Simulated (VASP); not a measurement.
Here is a VASP 6.6.1 calculation.

INCAR

```
SYSTEM = Ba
  PREC = Accurate
  ENCUT = 500
  EDIFF = 1E-6
  ISMEAR = 0
  SIGMA = 0.1
  LREAL = .FALSE.
  LASPH = .TRUE.
  NELM = 120
  ALGO = Normal
  ISIF = 2
  LWAVE = .FALSE.
  LCHARG = .FALSE.
  GGA = PS
  NBANDS = 11
  GGA_COMPAT = .FALSE.
```

File KPOINTS:

```
Automatic mesh
0
G
  6 6 6
  0 0 0
```

Contents of POSCAR:

```
Ba
1.0
    0.0000000000      3.2326650028      3.2326650028
    3.2326650028      0.0000000000      3.2326650028
    3.2326650028      3.2326650028      0.0000000000
Ba
1
Direct
    0.0000000000      0.0000000000      0.0000000000
```

Potentials or basis: VASP PAW PBE potentials, release 64 (Ba_sv).

Launch:

```sh
$ cat potpaw_PBE.64/Ba_sv/POTCAR > POTCAR
$ mpirun -np 1 vasp_std > vasp.out
```

Question: What does it give for the pressure?

Answer: -1.0 GPa.

Question: Predict the band gap on the k mesh.

Answer: Zero (bands 5 and 6 overlap by 0.22 eV).

Caveat: the PAW data sets were made with another functional, which shifts forces and pressure a little; spin-orbit coupling is left out, which moves the levels of the heavy elements.

The PBEsol single point behind this took 20 s of wall time on one MPI rank of Intel Xeon (Emerald Rapids). The host was shared with other jobs.
